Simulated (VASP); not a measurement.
# La (Fd-3m) in VASP: a series of runs

The runs below take La through relaxation of cell and atoms, with LDA.

Everything below comes from runs of VASP 6.6.1. Logs are shortened: lines on timing, memory, paths and dates and some standing lists are left out, and cuts for length are marked.

### Step 1. The cell of the first run

Symmetry: Fd-3m, No. 227, cubic system. Conventional cell: a = 4.921 Å, b = 4.921 Å, c = 4.921 Å, α = 90.00°, β = 90.00°, γ = 90.00°. Within 2.8 Å of La (site symmetry -43m) lie 4 La at 2.13 Å.

This isn't the form of La at room conditions, which is double hcp.

### Step 2. Relaxation of cell and atoms, LDA, target pressure 170 GPa, at which the enthalpy is minimised

Input file INCAR:

```
SYSTEM = La
PREC     = Accurate       ! precision mode
ENCUT    = 600            ! plane-wave cutoff, eV
EDIFF    = 1E-6           ! SCF threshold, eV
ISMEAR   = -1             ! smearing method
SIGMA    = 0.08           ! smearing width, eV
LREAL    = .False.        ! projectors in reciprocal space
LASPH    = .True.         ! aspherical terms in the spheres
NELM     = 80             ! most SCF steps
ALGO     = Normal         ! electronic algorithm
ISIF     = 3              ! what is computed and relaxed
LWAVE    = .False.        ! write WAVECAR
LCHARG   = .False.        ! write CHGCAR
GGA      = CA             ! functional
IBRION   = 2              ! ionic algorithm
NSW      = 60             ! ionic steps
EDIFFG   = -0.005         ! ionic threshold
PSTRESS  = 1700.0
```

Input file KPOINTS:

```
Automatic mesh
0
Gamma
  13 13 13
  0 0 0
```

Input file POSCAR:

```
La
1.0
    0.0000000000      2.4606341723      2.4606341723
    2.4606341723      0.0000000000      2.4606341723
    2.4606341723      2.4606341723      0.0000000000
La
2
Direct
   -0.1250000000     -0.1250000000     -0.1250000000
    0.1250000000      0.1250000000      0.1250000000
```

Potentials or basis: VASP PAW LDA potentials, release 64 (La).

Run with:

```sh
$ cat potpaw_LDA.64/La/POTCAR > POTCAR
$ mpirun -np 1 vasp_std > vasp.out
```

OUTCAR:

```text
SYSTEM = La
   PREC = Accurate
   ENCUT = 600
   EDIFF = 1E-6
   ISMEAR = -1
   LREAL = .False.
   LASPH = .True.
   NELM = 80
   ISIF = 3
   GGA = CA
   IBRION = 2
   NSW = 60
   EDIFFG = -0.005
   PSTRESS = 1700.0

 ion  position               nearest neighbor table
   1  0.875  0.875  0.875-   2 2.13   2 2.13   2 2.13   2 2.13
   2  0.125  0.125  0.125-   1 2.13   1 2.13   1 2.13   1 2.13

  LATTYP: Found a face centered cubic cell.
 ALAT       =     4.9212683446

  Lattice vectors:

 A1 = (   0.0000000000,   2.4606341723,   2.4606341723)
 A2 = (   2.4606341723,   0.0000000000,   2.4606341723)
 A3 = (   2.4606341723,   2.4606341723,   0.0000000000)

Analysis of symmetry for initial positions (statically):
=====================================================================
 Subroutine PRICEL returns:
 Original cell was already a primitive cell.

 Routine SETGRP: Setting up the symmetry group for a
 face centered cubic supercell.

 Subroutine GETGRP returns: Found 48 space group operations
 (whereof 12 operations were pure point group operations)
 out of a pool of 48 trial point group operations.

The static configuration has the point symmetry D_3d.
 The point group associated with its full space group is O_h .

Analysis of symmetry for dynamics (positions and initial velocities):
=====================================================================
 Subroutine PRICEL returns:
 Original cell was already a primitive cell.

 Routine SETGRP: Setting up the symmetry group for a
 face centered cubic supercell.

 Subroutine GETGRP returns: Found 48 space group operations
 (whereof 12 operations were pure point group operations)
 out of a pool of 48 trial point group operations.

The dynamic configuration has the point symmetry D_3d.
 The point group associated with its full space group is O_h .

 Subroutine INISYM returns: Found 48 space group operations
 (whereof 12 operations are pure point group operations),
 and found     1 'primitive' translations

----------------------------------------------------------------------------------------

                                     Primitive cell

  volume of cell :      29.7969

  direct lattice vectors                    reciprocal lattice vectors
     0.000000000  2.460634172  2.460634172    -0.203199649  0.203199649  0.203199649
     2.460634172  0.000000000  2.460634172     0.203199649 -0.203199649  0.203199649
     2.460634172  2.460634172  0.000000000     0.203199649  0.203199649 -0.203199649

  length of vectors
     3.479862219  3.479862219  3.479862219     0.351952116  0.351952116  0.351952116

  position of ions in fractional coordinates (direct lattice)
     0.875000000  0.875000000  0.875000000
     0.125000000  0.125000000  0.125000000

  ion indices of the primitive-cell ions
   primitive index   ion index
                 1           1
                 2           2

----------------------------------------------------------------------------------------

 KPOINTS: Automatic mesh

Automatic generation of k-mesh.
 Grid dimensions read from file:
 generate k-points for:   13   13   13

 Generating k-lattice:

  Cartesian coordinates                     Fractional coordinates (reciprocal lattice)
    -0.015630742  0.015630742  0.015630742     0.076923077  0.000000000  0.000000000
     0.015630742 -0.015630742  0.015630742     0.000000000  0.076923077  0.000000000
     0.015630742  0.015630742 -0.015630742     0.000000000  0.000000000  0.076923077

  Length of vectors
     0.027073240  0.027073240  0.027073240

  Shift w.r.t. Gamma in fractional coordinates (k-lattice)
     0.000000000  0.000000000  0.000000000

 Subroutine IBZKPT returns following result:
 ===========================================

 Found     84 irreducible k-points:

 Following reciprocal coordinates:
            Coordinates               Weight
  0.000000  0.000000  0.000000      1.000000
  0.076923  0.000000  0.000000      8.000000
  0.153846  0.000000  0.000000      8.000000
  0.230769  0.000000  0.000000      8.000000
  0.307692  0.000000  0.000000      8.000000
  0.384615  0.000000  0.000000      8.000000
[... 16 lines left out ...]
  0.384615  0.153846  0.000000     24.000000
  0.461538  0.153846  0.000000     24.000000
 [... further k-points ...]
   k-points           NKPTS =     84   k-points in BZ     NKDIM =     84   number of bands    NBANDS=     15
   number of dos      NEDOS =    301   number of ions     NIONS =      2
   total plane-waves  NPLWV =  21952
   dimension x,y,z NGX =    28 NGY =   28 NGZ =   28
   dimension x,y,z NGXF=    56 NGYF=   56 NGZF=   56
   ions per type =               2
   NGX,Y,Z   is equivalent  to a cutoff of  13.38, 13.38, 13.38 a.u.
   NGXF,Y,Z  is equivalent  to a cutoff of  26.75, 26.75, 26.75 a.u.
 SYSTEM =  La
   PREC   = accura    normal or accurate (medium, high low for compatibility)
   ISTART =      0    job   : 0-new  1-cont  2-samecut
   ICHARG =      2    charge: 1-file 2-atom 10-const
   ISPIN  =      1    spin polarized calculation?
   LNONCOLLINEAR =      F non collinear calculations
   LSORBIT =      F    spin-orbit coupling
   LASPH  =      T    aspherical Exc in radial PAW
   ENCUT  =  600.0 eV  44.10 Ry    6.64 a.u.   6.95  6.95  6.95*2*pi/ulx,y,z
   NELM   =     80;   NELMIN=  2; NELMDL= -5     # of ELM steps
   EDIFF  = 0.1E-05   stopping-criterion for ELM
   LREAL  =      F    real-space projection
   EDIFFG = -.5E-02   stopping-criterion for IOM
   NSW    =     60    number of steps for IOM
   IBRION =      2    ionic relax: 0-MD 1-quasi-New 2-CG
   NFREE  =      1    steps in history (QN), initial steepest desc. (CG)
   ISIF   =      3    stress and relaxation
   ISYM   =      2    0-nonsym 1-usesym 2-fastsym
   POTIM  = 0.5000    time-step for ionic-motion
   TEBEG  =    0.0;   TEEND  =   0.0 temperature during run
   PSTRESS= 1700.0 pullay stress
   NELECT =      22.0000    total number of electrons
   NUPDOWN=      -1.0000    fix difference up-down
   EMIN   =  10.00;   EMAX   =-10.00  energy-range for DOS
   EFERMI =   0.00;   METHOD = LEGACY
   ISMEAR =    -1;   SIGMA  =   0.08  broadening in eV -4-tet -1-fermi 0-gaus
   EFERMI_NEDOS =   21; number of points for ismear=-14 and -15
   IALGO  =     38    algorithm
   IMIX   =      4    mixing-type and parameters
     AMIX     =   0.40;   BMIX     =  1.00
     AMIX_MAG =   1.60;   BMIX_MAG =  1.00
  volume/ion in A,a.u.               =      14.90       100.54
  Fermi-wavevector in a.u.,A,eV,Ry     =   1.479649  2.796131 29.788063  2.189361
  Thomas-Fermi vector in A             =   2.593781
   LORBIT       =      0    0 simple, 1 ext, 2 COOP (PROOUT), +10 PAW based schemes
   GGA     = CA    functional components
   LHFCALC =     F    Hartree Fock is set to
   AEXX    =    0.0000 exact exchange contribution
   IVDW    =     0    specifies the selected vdW correction
   LEPSILON=     F    determine dielectric tensor
   LRPA    =     F    only Hartree local field effects (RPA)
 conjugate gradient relaxation of ions
 non-spin polarized calculation
  energy-cutoff  :      600.00
  volume of cell :       29.80
 maximum number of plane-waves:      1010
   NGX = 13   NGY = 13   NGZ = 13

--------------------------------------- Ionic step        1  -------------------------------------------

 number of electron      22.0000000 magnetization

 Free energy of the ion-electron system (eV)
  ---------------------------------------------------
  ext. energy  EPLUGINS =         0.00000000
  ---------------------------------------------------
  free energy    TOTEN  =        10.89916863 eV

  energy without entropy =       10.92507256  energy(sigma->0) =       10.91212060

------------------------ aborting loop because EDIFF is reached ----------------------------------------

  FORCE on cell =-STRESS in cart. coord.  units (eV):
  Direction    XX          YY          ZZ          XY          YZ          ZX
  --------------------------------------------------------------------------------------
  -------------------------------------------------------------------------------------
  Total       63.1912344     63.1912344     63.1912344      0.0000000      0.0000000      0.0000000
  in kB     3397.7879565   3397.7879565   3397.7879565      0.0000000      0.0000000      0.0000000
  external PRESSURE =    1697.7879565 kB  Pullay stress =    1700.0000000 kB
[... 25 lines left out ...]
--------------------------------------- Ionic step        2  -------------------------------------------

 number of electron      22.0000038 magnetization

 E-fermi :   1.9288     XC(G=0):  -6.7415

 val. band max:        1.9274837698   @ k =  -0.2308   0.1538   0.0000
 cond. band min:       1.9288511974   @ k =  -0.1538   0.1538   0.0000
 fundamental gap:      0.0013674276
 Fermi energy:         1.9287671366

 k-point     1 :       0.0000    0.0000    0.0000
  band No.  band energies     occupation
      1     -31.6986      2.00000
      2     -31.5760      2.00000
      3     -15.5005      2.00000
      4     -15.5005      2.00000
      5     -15.5005      2.00000
      6     -15.1413      2.00000
      7     -15.1413      2.00000
      8     -15.1413      2.00000
      9      -0.2689      2.00000
     10       1.9869      0.65187
     11       1.9869      0.65187
     12       2.2772      0.02534
     13       2.2772      0.02534
     14       2.2772      0.02534
[... 486 lines left out ...]
  energy  without entropy=       -7.6451551983  energy(sigma->0) =       -7.65484908

  enthalpy is  TOTEN    =        45.8486305860 eV   P V=       53.5131735552

[... ionic steps 4 to 16 ...]

--------------------------------------- Ionic step       17  -------------------------------------------

 number of electron      21.9999998 magnetization

------------------------ aborting loop because EDIFF is reached ----------------------------------------
[... 71 lines left out ...]
--------------------------------------- Ionic step       19  -------------------------------------------

 number of electron      21.9999998 magnetization

 Free energy of the ion-electron system (eV)
  ---------------------------------------------------
  ext. energy  EPLUGINS =         0.00000000
  ---------------------------------------------------
  free energy    TOTEN  =         0.20601691 eV

  energy without entropy =        0.22677493  energy(sigma->0) =        0.21639592

 E-fermi :  15.4113     XC(G=0): -12.6080

 val. band max:       15.3797269618   @ k =   0.4615   0.0769   0.0000
 cond. band min:      15.4524465482   @ k =   0.4615   0.3846   0.0769
 fundamental gap:      0.0727195864
 Fermi energy:        15.4113277397

 k-point     1 :       0.0000    0.0000    0.0000
  band No.  band energies     occupation
      1     -20.3729      2.00000
      2     -11.0273      2.00000
      3      -3.5230      2.00000
      4      -3.5230      2.00000
      5      -3.5230      2.00000
      6       1.7526      2.00000
      7       1.7526      2.00000
      8       1.7526      2.00000
      9      12.9463      2.00000
     10      14.1072      2.00000
     11      14.1072      2.00000
     12      16.5037      0.00000
     13      16.5037      0.00000
     14      16.5037      0.00000
[... 448 lines left out ...]
  energy  without entropy=        0.2267749305  energy(sigma->0) =        0.21639592

  enthalpy is  TOTEN    =        39.2495928409 eV   P V=       39.0435759292

 reached required accuracy - stopping structural energy minimisation
```

It took 7.6 min on 1 thread of AMD EPYC 7R13 (Zen 3), shared host; peak memory 0.16 GiB.

What came out:

- Free energy: 0.2060 eV
- Relaxed volume: 18.40 Å³/atom
- Relaxed cell: a = 3.733 Å, b = 3.733 Å, c = 3.733 Å, α = 60.00°, β = 60.00°, γ = 60.00°
- Space group after relaxing (to 0.1 Å): Fd-3m (No. 227)
- Energy change on relaxing (the run minimises the enthalpy): -5346.6 meV/atom
- Ionic steps: 19
- Pressure after relaxing: 170.0 GPa
- Band gap on the k mesh: zero (bands 11 and 12 overlap by 0.45 eV)

Step by step:
```csv
step,energy change (eV),largest force (eV/Å),pressure (GPa),volume (Å³)
1,0.0000,0.0000,339.78,29.80
2,-17.4503,0.0000,-4.02,162.90
3,-18.5637,0.0000,41.91,50.43
4,-11.8742,0.0000,151.23,37.98
5,-10.7955,0.0000,168.37,36.89
6,-10.6346,0.0000,170.92,36.74
7,-10.6378,0.0000,170.93,36.74
8,-10.6476,0.0000,170.75,36.75
9,-10.6476,0.0000,170.74,36.75
10,-10.6478,0.0000,170.73,36.75
11,-10.6480,0.0000,170.72,36.75
12,-10.6485,0.0000,170.71,36.75
13,-10.6495,0.0000,170.70,36.76
14,-10.6516,0.0000,170.70,36.76
15,-10.6556,0.0000,170.65,36.76
16,-10.6638,0.0000,170.49,36.77
17,-10.6800,0.0000,170.21,36.78
18,-10.7125,0.0000,169.69,36.82
19,-10.6932,0.0000,170.00,36.80
```

Final structure:
```
La
1.0
     0.00000    2.63994    2.63994
     2.63994    0.00000    2.63994
     2.63994    2.63994    0.00000
La
2
Direct
  0.87500 0.87500 0.87500
  0.12500 0.12500 0.12500
```

Levels at points of the mesh, in eV from the Fermi level:
| k point | band 7 | band 8 | band 9 | band 10 | band 11 | band 12 | band 13 | band 14 | band 15 |
| --- | --- | --- | --- | --- | --- | --- | --- | --- | --- |
| (0.00, 0.00, 0.00) | -13.66 | -13.66 | -2.47 | -1.30 | -1.30 | 1.09 | 1.09 | 1.09 | 2.71 |

Caveat: the cell is relaxed towards a set pressure, so the run minimises the enthalpy, not the energy; the volume moved by over 15 % at a fixed basis, so the end points are rough; spin-orbit coupling is left out, which moves the levels of the heavy elements.

[end of part 1 of 2]

The gap in the log of VASP goes by the Fermi energy; the results here count the filled bands.